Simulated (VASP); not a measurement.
# Sn8O15 (a cell with a defect) in VASP: a series of runs

Aim: see how the results for Sn8O15 (a cell with a defect) move with the level of theory and the settings. Levels: PBE, LDA. Tasks: single point.

Everything below comes from runs of VASP 6.6.1. Logs are shortened: lines on timing, memory, paths and dates and some standing lists are left out, and cuts for length are marked.

## 1. The cell of the first run

The cell holds a defect, 23 atoms: a = 6.827 Å, b = 6.827 Å, c = 6.476 Å, α = 90.00°, β = 90.00°, γ = 90.00°.

## 2. Single point, PBE

Contents of INCAR:

```
SYSTEM = Sn8O15
PREC = Accurate
ENCUT = 520
EDIFF = 1E-6
ISMEAR = -1
SIGMA = 0.01
LREAL = .False.
LASPH = .True.
NELM = 120
ALGO = Normal
ISIF = 2
LWAVE = .False.
LCHARG = .False.
GGA = PE
NBANDS = 118
GGA_COMPAT = .False.
```

Contents of KPOINTS:

```
Automatic mesh
0
Gamma
  1 1 1
  0 0 0
```

Contents of POSCAR:

```
Sn8O15
1.0
    4.8274600320      4.8274600320      0.0000000000
   -4.8274600320      4.8274600320      0.0000000000
    0.0000000000      0.0000000000      6.4759066843
Sn O
8 15
Direct
    0.0041939867      0.4978045598      0.2534992409
    0.4970883814     -0.0007022217      0.2506441328
   -0.0005803473     -0.0013909325      0.0003457249
    0.5022238272      0.4990007507      0.0005111256
    0.0039566225      0.4992705070      0.7479134075
    0.4983106207     -0.0009428518      0.7507123180
   -0.0025070164     -0.0010589852      0.5004349908
    0.4994978358      0.4995401928      0.5006547096
    0.0028158753      0.8052196301      0.2523785837
    0.4899982007      0.3055913173      0.2512959647
    0.0005495877      0.1907249295      0.2512307874
    0.4898875722      0.6929958000      0.2508241524
    0.3054056064     -0.0011006058      0.0000625026
    0.8095315905      0.4997338408      0.0015541475
    0.1959757599      0.4980647990      0.0008859544
    0.6920802329      0.0012727040      0.0014600828
    0.0002573989      0.8062356309      0.7488160696
    0.4939711899      0.3053467474      0.7497704802
    0.0007985869      0.1919016774      0.7490870664
    0.4974371038      0.6930510199      0.7510544481
    0.3048519738      0.0005261073      0.5010272561
    0.8023264107      0.4993349834      0.5007004336
    0.6911267432     -0.0013206625      0.5000574973
```

Potentials or basis: VASP PAW PBE potentials, release 64 (Sn_d, O).

On the command line:

```console
cat potpaw_PBE.64/Sn_d/POTCAR potpaw_PBE.64/O/POTCAR > POTCAR
mpirun -np 1 vasp_gam > vasp.out
```

OUTCAR:

```text
SYSTEM = Sn8O15
   PREC = Accurate
   ENCUT = 520
   EDIFF = 1E-6
   ISMEAR = -1
   LREAL = .False.
   LASPH = .True.
   NELM = 120
   ISIF = 2
   GGA = PE

 ion  position               nearest neighbor table
   1  0.004  0.498  0.253-  15 2.10  11 2.10   9 2.10  14 2.10  22 2.11   5 3.20   5 3.27   8 3.74

   2  0.497  0.999  0.251-  13 2.08  21 2.09  23 2.09  10 2.09  12 2.09  16 2.09   6 3.24   6 3.24

   3  0.999  0.999  0.000-  11 2.09  13 2.09  17 2.09  19 2.10  16 2.10   9 2.10   7 3.24   7 3.24
[... 12 lines left out ...]
  10  0.490  0.306  0.251-   8 2.09   2 2.09   4 2.09
  11  0.001  0.191  0.251-   7 2.08   3 2.09   1 2.10
  12  0.490  0.693  0.251-   8 2.09   2 2.09   4 2.09
  13  0.305  0.999  0.000-   6 2.08   2 2.08   3 2.09
  14  0.810  0.500  0.002-   4 2.10   1 2.10   5 2.11
  15  0.196  0.498  0.001-   4 2.09   1 2.10   5 2.10
  16  0.692  0.001  0.001-   2 2.09   6 2.09   3 2.10
  17  0.000  0.806  0.749-   7 2.08   3 2.09   5 2.10
  18  0.494  0.305  0.750-   8 2.09   6 2.09   4 2.09
  19  0.001  0.192  0.749-   7 2.08   3 2.10   5 2.10
  20  0.497  0.693  0.751-   6 2.09   4 2.09   8 2.09
  21  0.305  0.001  0.501-   2 2.09   6 2.09   7 2.10
  22  0.802  0.499  0.501-   8 2.07   5 2.11   1 2.11
  23  0.691  0.999  0.500-   2 2.09   6 2.09   7 2.09

  LATTYP: Found a simple tetragonal cell.
 ALAT       =     6.8270594491
 C/A-ratio  =     0.9485645661

  Lattice vectors:

 A1 = (   4.8274600320,   4.8274600320,   0.0000000000)
 A2 = (  -4.8274600320,   4.8274600320,   0.0000000000)
 A3 = (   0.0000000000,   0.0000000000,   6.4759066843)

Analysis of symmetry for initial positions (statically):
=====================================================================
 Subroutine PRICEL returns:
 Original cell was already a primitive cell.

 Routine SETGRP: Setting up the symmetry group for a
 simple tetragonal supercell.

 Subroutine GETGRP returns: Found  1 space group operations
 (whereof  1 operations were pure point group operations)
 out of a pool of 16 trial point group operations.

The static configuration has the point symmetry C_1 .

Analysis of symmetry for dynamics (positions and initial velocities):
=====================================================================
 Subroutine PRICEL returns:
 Original cell was already a primitive cell.

 Routine SETGRP: Setting up the symmetry group for a
 simple tetragonal supercell.

 Subroutine GETGRP returns: Found  1 space group operations
 (whereof  1 operations were pure point group operations)
 out of a pool of 16 trial point group operations.

[... 124 lines left out ...]
   ISIF   =      2    stress and relaxation
   ISYM   =      2    0-nonsym 1-usesym 2-fastsym
   POTIM  = 0.5000    time-step for ionic-motion
   TEBEG  =    0.0;   TEEND  =   0.0 temperature during run
   PSTRESS=    0.0 pullay stress
   NELECT =     202.0000    total number of electrons
   NUPDOWN=      -1.0000    fix difference up-down
   EMIN   =  10.00;   EMAX   =-10.00  energy-range for DOS
   EFERMI =   0.00;   METHOD = LEGACY
   ISMEAR =    -1;   SIGMA  =   0.01  broadening in eV -4-tet -1-fermi 0-gaus
   EFERMI_NEDOS =   21; number of points for ismear=-14 and -15
   IALGO  =     38    algorithm
   IMIX   =      4    mixing-type and parameters
     AMIX     =   0.40;   BMIX     =  1.00
     AMIX_MAG =   1.60;   BMIX_MAG =  1.00
  volume/ion in A,a.u.               =      13.12        88.56
  Fermi-wavevector in a.u.,A,eV,Ry     =   1.431977  2.706044 27.899528  2.050557
  Thomas-Fermi vector in A             =   2.551655
   LORBIT       =      0    0 simple, 1 ext, 2 COOP (PROOUT), +10 PAW based schemes
   GGA     = PE    functional components
   LHFCALC =     F    Hartree Fock is set to
   AEXX    =    0.0000 exact exchange contribution
   IVDW    =     0    specifies the selected vdW correction
   LEPSILON=     F    determine dielectric tensor
   LRPA    =     F    only Hartree local field effects (RPA)
 non-spin polarized calculation
  energy-cutoff  :      520.00
  volume of cell :      301.83
 maximum number of plane-waves:      4061
 NGX is ok and might be reduce to    50

 number of electron     202.0000021 magnetization

 Free energy of the ion-electron system (eV)
  ---------------------------------------------------
  ext. energy  EPLUGINS =         0.00000000
  ---------------------------------------------------
  free energy    TOTEN  =      -139.85914728 eV

  energy without entropy =     -139.85914728  energy(sigma->0) =     -139.85914728

 E-fermi :   5.6931     XC(G=0): -10.8256

 val. band max:        5.4348411944   @ k =   0.0000   0.0000   0.0000
 cond. band min:       7.9208583763   @ k =   0.0000   0.0000   0.0000
 fundamental gap:      2.4860171819
 Fermi energy:         5.6931152407

 k-point     1 :       0.0000    0.0000    0.0000
  band No.  band energies     occupation
      1     -15.6916      2.00000
      2     -15.5309      2.00000
      3     -15.4535      2.00000
      4     -15.4339      2.00000
      5     -15.2445      2.00000
      6     -15.2105      2.00000
[... 105 lines left out ...]
    112      12.2677      0.00000
    113      12.5414      0.00000
 [bands above 113 left out]

------------------------ aborting loop because EDIFF is reached ----------------------------------------

  FORCE on cell =-STRESS in cart. coord.  units (eV):
  Direction    XX          YY          ZZ          XY          YZ          ZX
  --------------------------------------------------------------------------------------
  -------------------------------------------------------------------------------------
  Total        6.1160197      6.2764324      6.5056030     -2.0416001      0.1454188      0.0256811
  in kB       32.4647082     33.3162021     34.5326722    -10.8371055      0.7719040      0.1363190
  external PRESSURE =      33.4378608 kB  Pullay stress =       0.0000000 kB

 VOLUME and BASIS-vectors are now :
 -----------------------------------------------------------------------------
  energy-cutoff  :      520.00
  volume of cell :      301.83
      direct lattice vectors                 reciprocal lattice vectors
     4.827460032  4.827460032  0.000000000     0.103574136  0.103574136  0.000000000
    -4.827460032  4.827460032  0.000000000    -0.103574136  0.103574136  0.000000000
     0.000000000  0.000000000  6.475906684     0.000000000  0.000000000  0.154418531

 POSITION                                       TOTAL-FORCE (eV/Angst)
 -----------------------------------------------------------------------------------
     -2.38289      2.42338      1.64164        -0.519666     -0.437442     -1.068027
     -2.42440      7.22374      1.62315         0.050468      0.058834     -0.090586
      0.00391      9.64540      0.00224         0.008050     -0.035891      0.020709
      0.01556      4.83337      0.00331         0.226371      0.180759      0.042915
     -2.39111      2.42931      4.84342        -0.478905     -0.542528      1.120171
     -2.41733      7.22848      4.86154         0.042859      0.093646      0.087090
[... 15 lines left out ...]
      1.46268      6.28372      3.24249         0.688420      0.661861     -0.040792
     -1.48470      8.15747      3.23833         0.040277      0.035469      0.008379
 -----------------------------------------------------------------------------------
    total drift:                               -0.001590      0.003404      0.000753

  FREE ENERGIE OF THE ION-ELECTRON SYSTEM (eV)
  ---------------------------------------------------
  free  energy   TOTEN  =      -139.8591472822 eV

  energy  without entropy=     -139.8591472822  energy(sigma->0) =     -139.85914728
```

OSZICAR:

```text
N       E                     dE             d eps       ncg     rms          rms(c)
DAV:   1     0.483909605517E+04    0.48391E+04   -0.85489E+04   282   0.319E+03
DAV:   2     0.128545109396E+04   -0.35536E+04   -0.33944E+04   236   0.977E+02
DAV:   3     0.149165163055E+02   -0.12705E+04   -0.11950E+04   282   0.365E+02
DAV:   4    -0.157184952382E+03   -0.17210E+03   -0.16917E+03   274   0.151E+02
DAV:   5    -0.164779137611E+03   -0.75942E+01   -0.75312E+01   288   0.322E+01    0.303E+01
DAV:   6    -0.139312652176E+03    0.25466E+02   -0.10211E+02   344   0.684E+01    0.109E+01
DAV:   7    -0.139996247201E+03   -0.68360E+00   -0.11151E+01   264   0.102E+01    0.647E+00
DAV:   8    -0.139925201859E+03    0.71045E-01   -0.17148E+00   312   0.672E+00    0.176E+00
DAV:   9    -0.139852958037E+03    0.72244E-01   -0.44561E-01   336   0.453E+00    0.300E-01
DAV:  10    -0.139858098160E+03   -0.51401E-02   -0.40150E-02   264   0.896E-01    0.207E-01
DAV:  11    -0.139858967154E+03   -0.86899E-03   -0.25083E-03   336   0.259E-01    0.991E-02
DAV:  12    -0.139859098606E+03   -0.13145E-03   -0.57732E-04   328   0.131E-01    0.340E-02
DAV:  13    -0.139859141257E+03   -0.42651E-04   -0.85117E-05   256   0.473E-02    0.171E-02
DAV:  14    -0.139859147118E+03   -0.58610E-05   -0.29272E-05   304   0.310E-02    0.552E-03
DAV:  15    -0.139859147282E+03   -0.16464E-06   -0.43072E-06   240   0.114E-02
   1 F= -.13985915E+03 E0= -.13985915E+03  d E =-.325770E-11
```

stdout:

```text
POSCAR found type information on POSCAR SnO
 POSCAR found :  2 types and      23 ions
 scaLAPACK will be used
 -----------------------------------------------------------------------------
|                                                                             |
|                                                                             |
|     You have a (more or less) 'large supercell' and for larger cells it     |
|     might be more efficient to use real-space projection operators.         |
|     Therefore, try LREAL= Auto in the INCAR file.                           |
|     Mind: For very accurate calculation, you might also keep the            |
|     reciprocal projection scheme (i.e. LREAL=.FALSE.).                      |
|                                                                             |
 -----------------------------------------------------------------------------

 LDA part: xc-table for (Slater+PW92), standard interpolation
 POSCAR, INCAR and KPOINTS ok, starting setup
 FFT: planning ... GRIDC
 FFT: planning ... GRID_SOFT
 FFT: planning ... GRID
 WAVECAR not read
 entering main loop
```

It took 1.8 min on 1 thread of Intel Xeon 8481C, shared host; peak memory 0.32 GiB.

What came out:

| Quantity | Value |
| --- | --- |
| Free energy | -139.8591 eV |
| Pressure | 3.3 GPa |
| Largest force | 1.334 eV/Å |

Forces on the atoms (eV/Å):
```
Sn  -0.520 -0.437 -1.068
Sn   0.050  0.059 -0.091
Sn   0.008 -0.036  0.021
Sn   0.226  0.181  0.043
Sn  -0.479 -0.543  1.120
Sn   0.043  0.094  0.087
Sn  -0.068 -0.087 -0.025
Sn   0.482  0.463 -0.004
O    0.400 -0.283  0.207
O   -0.226  0.017  0.168
O   -0.334  0.476  0.282
O    0.006 -0.219  0.198
O   -0.155 -0.171 -0.007
O    0.090  0.072 -0.025
O   -0.216 -0.190 -0.086
O    0.240  0.199 -0.024
O    0.465 -0.294 -0.201
O   -0.284 -0.019 -0.136
O   -0.303  0.439 -0.241
O   -0.078 -0.295 -0.207
O   -0.076 -0.124  0.021
O    0.688  0.662 -0.041
O    0.040  0.035  0.008
```

Levels at points of the mesh, in eV from the Fermi level:
```csv
k point,band 97,band 98,band 99,band 100,band 101,band 102,band 103,band 104,band 105,band 106
"(0.00, 0.00, 0.00)",-1.02,-0.95,-0.90,-0.87,-0.26,2.23,2.65,2.78,4.04,4.80
```

Caveat: the k points lie up to 0.97 Å⁻¹ apart, too coarse for converged energies, forces and pressures; spin-orbit coupling is left out, which moves the levels of the heavy elements.

(Part 1 of 2 ends here.)
